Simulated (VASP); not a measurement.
# SiNi (Pmmn) in VASP: further runs, part 2 of 3

VASP 6.6.1. The steps go on from the part before.

## Step 4: Electric field gradients, PBE, collinear spin, ferromagnetic start (11.52 Å³/atom)

This run uses another cell than the first one, of 11.52 Å³/atom.

The input, INCAR:

```
PREC = Accurate ; ENCUT = 520
EDIFF = 1E-8 ; ISMEAR = -1
SIGMA = 0.05 ; LREAL = F
LASPH = T ; NELM = 150
ALGO = Normal ; ISIF = 2
LWAVE = F ; LCHARG = F
ISPIN = 2 ; MAGMOM = 0 0 1.5 1.5
LORBIT = 11 ; LMAXMIX = 4
GGA = PE ; LEFG = T
NBANDS = 26
```

The input, KPOINTS:

```
Automatic mesh
0
Gamma
  11 10 7
```

The input, POSCAR:

```
SiNi
1.0
    3.0164974495      0.0000000000      0.0000000000
    0.0000000000      3.2625517577      0.0000000000
    0.0000000000      0.0000000000      4.6820483107
Si Ni
2 2
Direct
    0.5000000000      0.5000000000      0.8423000000
    0.0000000000      0.0000000000      0.1577000000
    0.5000000000      0.5000000000      0.3442200000
    0.0000000000      0.0000000000      0.6557800000
```

Potentials or basis: VASP PAW PBE potentials, release 64 (Si, Ni).

Started as:

```sh
$ cat potpaw_PBE.64/Si/POTCAR potpaw_PBE.64/Ni/POTCAR > POTCAR
$ mpirun -np 1 vasp_std > vasp.out
```

OUTCAR:

```text
PREC = Accurate
   ENCUT = 520
   EDIFF = 1E-8
   ISMEAR = -1
   LREAL = F
   LASPH = T
   NELM = 150
   ISIF = 2
   ISPIN = 2
   LORBIT = 11
   GGA = PE

 ion  position               nearest neighbor table
   1  0.500  0.500  0.842-   3 2.33   3 2.35   4 2.39   4 2.39   4 2.39   4 2.39   2 2.67   2 2.67
                             2 2.67   2 2.67
   2  0.000  0.000  0.158-   4 2.33   4 2.35   3 2.39   3 2.39   3 2.39   3 2.39   1 2.67   1 2.67
                             1 2.67   1 2.67
   3  0.500  0.500  0.344-   1 2.33   1 2.35   2 2.39   2 2.39   2 2.39   2 2.39   4 2.66   4 2.66
                             4 2.66   4 2.66
   4  0.000  0.000  0.656-   2 2.33   2 2.35   1 2.39   1 2.39   1 2.39   1 2.39   3 2.66   3 2.66
                             3 2.66   3 2.66

  LATTYP: Found a simple orthorhombic cell.
 ALAT       =     3.0164974495
[... 1662 lines left out ...]
   1      25.269     9.129   -34.398       0.469
   2      25.269     9.129   -34.398       0.469
   3       8.880     6.818   -15.697       0.131
   4       8.880     6.818   -15.697       0.131
----------------------------------------------------------------------

           NMR quadrupolar parameters

 Cq : quadrupolar parameter    Cq=e*Q*V_zz/h
 eta: asymmetry parameters     (V_yy - V_xx)/ V_zz
 Q  : nuclear electric quadrupole moment in mb (millibarn)
----------------------------------------------------------------------
 ion       Cq(MHz)       eta       Q (mb)
----------------------------------------------------------------------
   1      -0.083       0.469       1.000
   2      -0.083       0.469       1.000
   3      -0.038       0.131       1.000
   4      -0.038       0.131       1.000
----------------------------------------------------------------------

 total charge

# of ion       s       p       d       tot
------------------------------------------
    1        0.749   0.859   0.000   1.608
    2        0.749   0.859   0.000   1.608
    3        0.478   0.609   8.465   9.552
    4        0.478   0.609   8.465   9.552
--------------------------------------------------
tot          2.454   2.935  16.931  22.319

 magnetization (x)

# of ion       s       p       d       tot
------------------------------------------
    1       -0.000  -0.000   0.000  -0.000
    2       -0.000  -0.000   0.000  -0.000
    3       -0.000  -0.000  -0.000  -0.000
    4       -0.000  -0.000  -0.000  -0.000
--------------------------------------------------
tot         -0.000  -0.000  -0.000  -0.000
```

OSZICAR:

```text
N       E                     dE             d eps       ncg     rms          rms(c)
DAV:   1     0.147807673813E+03    0.14781E+03   -0.11636E+04 15000   0.125E+03
DAV:   2    -0.166925119264E+02   -0.16450E+03   -0.15220E+03 15090   0.261E+02
DAV:   3    -0.262450944712E+02   -0.95526E+01   -0.92084E+01 18092   0.708E+01
DAV:   4    -0.264412441267E+02   -0.19615E+00   -0.19559E+00 17674   0.916E+00
DAV:   5    -0.264463540676E+02   -0.51099E-02   -0.51088E-02 18438   0.157E+00    0.221E+01
DAV:   6    -0.319564198636E+02   -0.55101E+01   -0.42935E+01 18066   0.121E+02    0.267E+01
DAV:   7    -0.236319177148E+02    0.83245E+01   -0.17860E+01 18088   0.777E+01    0.358E+00
DAV:   8    -0.236372025030E+02   -0.52848E-02   -0.10702E+00 22092   0.101E+01    0.234E+00
DAV:   9    -0.236009708207E+02    0.36232E-01   -0.12944E-01 20704   0.486E+00    0.585E-01
DAV:  10    -0.236002526197E+02    0.71820E-03   -0.44589E-03 21804   0.700E-01    0.318E-01
DAV:  11    -0.235999883996E+02    0.26422E-03   -0.46710E-04 22360   0.215E-01    0.196E-01
DAV:  12    -0.235998591567E+02    0.12924E-03   -0.25678E-04 21130   0.253E-01    0.494E-02
DAV:  13    -0.235998555631E+02    0.35936E-05   -0.23461E-05 21456   0.535E-02    0.226E-02
DAV:  14    -0.235998531048E+02    0.24582E-05   -0.21446E-06 23454   0.173E-02    0.918E-03
DAV:  15    -0.235998519995E+02    0.11053E-05   -0.84042E-07 23040   0.104E-02    0.229E-03
DAV:  16    -0.235998518294E+02    0.17008E-06   -0.11652E-07 20118   0.294E-03    0.824E-04
DAV:  17    -0.235998518150E+02    0.14421E-07   -0.55032E-09  8790   0.753E-04    0.311E-04
DAV:  18    -0.235998518207E+02   -0.56857E-08   -0.12135E-09  8138   0.288E-04
   1 F= -.23599852E+02 E0= -.23594231E+02  d E =-.112414E-01  mag=    -0.0000
```

stdout:

```text
POSCAR found type information on POSCAR SiNi
 POSCAR found :  2 types and       4 ions
 scaLAPACK will be used
 LDA part: xc-table for (Slater+PW92), standard interpolation
 POSCAR, INCAR and KPOINTS ok, starting setup
 FFT: planning ... GRIDC
 FFT: planning ... GRID_SOFT
 FFT: planning ... GRID
 WAVECAR not read
 entering main loop
ion   1

ion   2

ion   3

ion   4
```

Run time: 2.3 min. Hardware: 1 thread of Intel Xeon 6975P-C (Granite Rapids), shared host; peak memory 0.35 GiB.

Results:

```
Free energy                                           : -23.5999 eV
Pressure                                              : 3.1 GPa
Largest force                                         : 0.119 eV/Å
Band gap on the k mesh                                : zero (filled and empty bands overlap)
Net moment                                            : 0.00 μB per cell
Largest electric field gradient by atom               : Si -34.4; Ni -15.7 V/Å²
Valence electrons inside the program's atomic spheres : Si 1.61; Ni 9.55
```

Forces in eV/Å, atoms in the order of the input:
```
Si   0.000  0.000  0.119
Si   0.000  0.000 -0.119
Ni   0.000  0.000 -0.100
Ni   0.000  0.000  0.100
```

Stress tensor (GPa, compression positive):
```
2.36 0.00 0.00
0.00 2.53 0.00
0.00 0.00 4.33
```

Electric field gradients, principal values (V/Å²):
```csv
atom,least,middle,greatest (by size)
1 Si,9.129,25.269,-34.398
2 Si,9.129,25.269,-34.398
3 Ni,6.818,8.880,-15.697
4 Ni,6.818,8.880,-15.697
```

Caveat: the cell stands under pressure; the moments typed at the start vanished in this run; without QUAD_EFG the Cq values of the log hold for a quadrupole moment of 1 mb, not for the nuclei.

## Step 5: Electric field gradients, PBE, collinear spin, ferromagnetic start (equal xx and yy strain of -1 %)

The input, INCAR:

```
SYSTEM = SiNi
ALGO = Normal
EDIFF = 1E-8
ENCUT = 520
GGA = PE
ISIF = 2
ISMEAR = -1
ISPIN = 2
LASPH = .True.
LCHARG = .False.
LEFG = .True.
LMAXMIX = 4
LORBIT = 11
LREAL = .False.
LWAVE = .False.
MAGMOM = 0 0 1.5 1.5
NBANDS = 26
NELM = 150
PREC = Accurate
SIGMA = 0.05
```

The input, KPOINTS:

```
k-points
0
Gamma
  11 10 7
  0 0 0
```

The input, POSCAR:

```
SiNi
1.0
    2.9963538000      0.0000000000      0.0000000000
    0.0000000000      3.2407650000      0.0000000000
    0.0000000000      0.0000000000      4.6977600000
Si Ni
2 2
Direct
    0.5000000000      0.5000000000      0.8423000000
    0.0000000000      0.0000000000      0.1577000000
    0.5000000000      0.5000000000      0.3442200000
    0.0000000000      0.0000000000      0.6557800000
```

Potentials or basis: VASP PAW PBE potentials, release 64 (Si, Ni).

Started as:

```sh
$ cat potpaw_PBE.64/Si/POTCAR potpaw_PBE.64/Ni/POTCAR > POTCAR
$ mpirun -np 1 vasp_std > vasp.out
```

OUTCAR:

```text
SYSTEM = SiNi
   EDIFF = 1E-8
   ENCUT = 520
   GGA = PE
   ISIF = 2
   ISMEAR = -1
   ISPIN = 2
   LASPH = .True.
   LORBIT = 11
   LREAL = .False.
   NELM = 150
   PREC = Accurate

 ion  position               nearest neighbor table
   1  0.500  0.500  0.842-   3 2.34   3 2.36   4 2.37   4 2.37   4 2.37   4 2.37   2 2.66   2 2.66
                             2 2.66   2 2.66
   2  0.000  0.000  0.158-   4 2.34   4 2.36   3 2.37   3 2.37   3 2.37   3 2.37   1 2.66   1 2.66
                             1 2.66   1 2.66
   3  0.500  0.500  0.344-   1 2.34   1 2.36   2 2.37   2 2.37   2 2.37   2 2.37   4 2.65   4 2.65
                             4 2.65   4 2.65
   4  0.000  0.000  0.656-   2 2.34   2 2.36   1 2.37   1 2.37   1 2.37   1 2.37   3 2.65   3 2.65
                             3 2.65   3 2.65

  LATTYP: Found a simple orthorhombic cell.
 ALAT       =     2.9963538000
 B/A-ratio  =     1.0815695396
 C/A-ratio  =     1.5678255352

  Lattice vectors:

 A1 = (   2.9963538000,   0.0000000000,   0.0000000000)
 A2 = (   0.0000000000,   3.2407650000,   0.0000000000)
 A3 = (   0.0000000000,   0.0000000000,   4.6977600000)

Analysis of symmetry for initial positions (statically):
=====================================================================
 Subroutine PRICEL returns:
 Original cell was already a primitive cell.

 Routine SETGRP: Setting up the symmetry group for a
 simple orthorhombic supercell.

 Subroutine GETGRP returns: Found  8 space group operations
 (whereof  4 operations were pure point group operations)
 out of a pool of  8 trial point group operations.

The static configuration has the point symmetry C_2v.
 The point group associated with its full space group is D_2h.

Analysis of symmetry for dynamics (positions and initial velocities):
=====================================================================
 Subroutine PRICEL returns:
 Original cell was already a primitive cell.

 Routine SETGRP: Setting up the symmetry group for a
 simple orthorhombic supercell.

 Subroutine GETGRP returns: Found  8 space group operations
 (whereof  4 operations were pure point group operations)
 out of a pool of  8 trial point group operations.

The dynamic configuration has the point symmetry C_2v.
 The point group associated with its full space group is D_2h.

Analysis of structural, dynamic, and magnetic symmetry:
=====================================================================
 Subroutine PRICEL returns:
 Original cell was already a primitive cell.

 Routine SETGRP: Setting up the symmetry group for a
 simple orthorhombic supercell.

 Subroutine GETGRP returns: Found  8 space group operations
 (whereof  4 operations were pure point group operations)
 out of a pool of  8 trial point group operations.

The overall configuration has the point symmetry C_2v.
 The point group associated with its full space group is D_2h.

 Subroutine INISYM returns: Found  8 space group operations
 (whereof  4 operations are pure point group operations),
 and found     1 'primitive' translations

----------------------------------------------------------------------------------------

                                     Primitive cell

[... 143 lines left out ...]

 E-fermi :  11.5500     XC(G=0): -12.5588

 val. band max:       11.5465202945   @ k =   0.0909   0.1000   0.2857
 cond. band min:      11.5524667516   @ k =   0.1818   0.2000   0.1429
 fundamental gap:      0.0059464572
 Fermi energy:        11.5499827427

 spin component 1

 k-point     1 :       0.0000    0.0000    0.0000
  band No.  band energies     occupation
      1      -2.4426      1.00000
      2       3.3316      1.00000
      3       4.9639      1.00000
      4       7.3322      1.00000
      5       7.9793      1.00000
      6       8.5424      1.00000
[... 685 lines left out ...]
     25      27.5023      0.00000
     26      28.1540      0.00000

 [... further k-points ...]

 spin component 2

 k-point     1 :       0.0000    0.0000    0.0000
  band No.  band energies     occupation
      1      -2.4426      1.00000
      2       3.3316      1.00000
      3       4.9639      1.00000
      4       7.3322      1.00000
      5       7.9793      1.00000
      6       8.5424      1.00000
[... 685 lines left out ...]
     25      27.5023      0.00000
     26      28.1540      0.00000

 [... further k-points ...]

------------------------ aborting loop because EDIFF is reached ----------------------------------------

  FORCE on cell =-STRESS in cart. coord.  units (eV):
  Direction    XX          YY          ZZ          XY          YZ          ZX
  --------------------------------------------------------------------------------------
  -------------------------------------------------------------------------------------
  Total        1.2420531      1.4096118      1.3545352      0.0000000      0.0000000      0.0000000
  in kB       43.6233759     49.5083709     47.5739744      0.0000000      0.0000000      0.0000000
  external PRESSURE =      46.9019071 kB  Pullay stress =       0.0000000 kB

 VOLUME and BASIS-vectors are now :
 -----------------------------------------------------------------------------
  energy-cutoff  :      520.00
  volume of cell :       45.62
      direct lattice vectors                 reciprocal lattice vectors
     2.996353800  0.000000000  0.000000000     0.333738960  0.000000000  0.000000000
     0.000000000  3.240765000  0.000000000     0.000000000  0.308569119  0.000000000
     0.000000000  0.000000000  4.697760000     0.000000000  0.000000000  0.212867409

 POSITION                                       TOTAL-FORCE (eV/Angst)
 -----------------------------------------------------------------------------------
      1.49818      1.62038      3.95692         0.000000      0.000000      0.131634
      0.00000      0.00000      0.74084         0.000000      0.000000     -0.131634
      1.49818      1.62038      1.61706         0.000000      0.000000     -0.105183
      0.00000      0.00000      3.08070         0.000000      0.000000      0.105183
 -----------------------------------------------------------------------------------
    total drift:                                0.000000      0.000000     -0.000000

  FREE ENERGIE OF THE ION-ELECTRON SYSTEM (eV)
  ---------------------------------------------------
  free  energy   TOTEN  =       -23.5906367639 eV

  energy  without entropy=      -23.5799674561  energy(sigma->0) =      -23.58530211

 Electric field gradients (V/A^2)
---------------------------------------------------------------------
 ion       V_xx      V_yy      V_zz      V_xy      V_xz      V_yz
---------------------------------------------------------------------
   1      24.077     7.756   -31.833     0.000     0.000     0.000
   2      24.077     7.756   -31.833     0.000    -0.000    -0.000
   3       6.215     8.225   -14.440    -0.000    -0.000    -0.000
   4       6.215     8.225   -14.440     0.000    -0.000    -0.000
---------------------------------------------------------------------

 Electric field gradients after diagonalization (V/A^2)
 (convention: |V_zz| > |V_xx| > |V_yy|)
----------------------------------------------------------------------
 ion       V_xx      V_yy      V_zz     asymmetry (V_yy - V_xx)/ V_zz
----------------------------------------------------------------------
   1      24.077     7.756   -31.833       0.513
   2      24.077     7.756   -31.833       0.513
   3       8.225     6.215   -14.440       0.139
   4       8.225     6.215   -14.440       0.139
----------------------------------------------------------------------

           NMR quadrupolar parameters

 Cq : quadrupolar parameter    Cq=e*Q*V_zz/h
 eta: asymmetry parameters     (V_yy - V_xx)/ V_zz
 Q  : nuclear electric quadrupole moment in mb (millibarn)
----------------------------------------------------------------------
 ion       Cq(MHz)       eta       Q (mb)
----------------------------------------------------------------------
   1      -0.077       0.513       1.000
   2      -0.077       0.513       1.000
   3      -0.035       0.139       1.000
   4      -0.035       0.139       1.000
----------------------------------------------------------------------

 total charge

# of ion       s       p       d       tot
------------------------------------------
    1        0.749   0.864   0.000   1.612
    2        0.749   0.864   0.000   1.612
    3        0.480   0.617   8.471   9.569
    4        0.480   0.617   8.471   9.569
--------------------------------------------------
tot          2.458   2.962  16.942  22.362

 magnetization (x)

# of ion       s       p       d       tot
------------------------------------------
    1       -0.000  -0.000   0.000  -0.000
    2       -0.000  -0.000   0.000  -0.000
    3       -0.000  -0.000  -0.000  -0.000
    4       -0.000  -0.000  -0.000  -0.000
--------------------------------------------------
tot         -0.000  -0.000  -0.000  -0.000
```

Wall time 3.2 min (1 thread of AMD EPYC 9R45 (Zen 5), shared host); peak memory 0.32 GiB.

What came out:

```
Free energy                                           : -23.5906 eV
Pressure                                              : 4.7 GPa
Largest force                                         : 0.132 eV/Å
Band gap on the k mesh                                : zero (filled and empty bands overlap)
Net moment                                            : 0.00 μB per cell
Largest electric field gradient by atom               : Si -31.8; Ni -14.4 V/Å²
Valence electrons inside the program's atomic spheres : Si 1.61; Ni 9.57
```

Forces in eV/Å, atoms in the order of the input:
```
Si   0.000  0.000  0.132
Si   0.000  0.000 -0.132
Ni   0.000  0.000 -0.105
Ni   0.000  0.000  0.105
```

Stress tensor (GPa, compression positive):
```
4.36 0.00 0.00
0.00 4.95 0.00
0.00 0.00 4.76
```

Levels at points of the mesh, in eV from the Fermi level:
Spin up:
| k point | band 10 | band 11 | band 12 | band 13 | band 14 | band 15 | band 16 | band 17 | band 18 | band 19 |
| --- | --- | --- | --- | --- | --- | --- | --- | --- | --- | --- |
| (0.00, 0.00, 0.00) | -2.60 | -2.33 | -1.98 | -1.94 | -1.00 | 0.89 | 3.11 | 5.20 | 5.46 | 6.96 |
| (0.00, 0.50, 0.00) | -2.68 | -2.23 | -2.23 | -2.07 | -2.07 | 1.26 | 1.26 | 4.76 | 4.76 | 7.65 |
Spin down:
```csv
k point,band 11,band 12,band 13,band 14,band 15,band 16,band 17,band 18
"(0.00, 0.00, 0.00)",-2.33,-1.98,-1.94,-1.00,0.89,3.11,5.20,5.46
"(0.00, 0.50, 0.00)",-2.23,-2.23,-2.07,-2.07,1.26,1.26,4.76,4.76
```

Electric field gradients, principal values (V/Å²):
```
atom  least  middle  greatest (by size)
1 Si  7.756  24.077             -31.833
2 Si  7.756  24.077             -31.833
3 Ni  6.215   8.225             -14.440
4 Ni  6.215   8.225             -14.440
```

Caveat: the cell differs from its parent crystal (equal xx and yy strain of -1 %); the cell stands under pressure; the moments typed at the start vanished in this run; without QUAD_EFG the Cq values of the log hold for a quadrupole moment of 1 mb, not for the nuclei.

(Continued in part 3 of 3.)
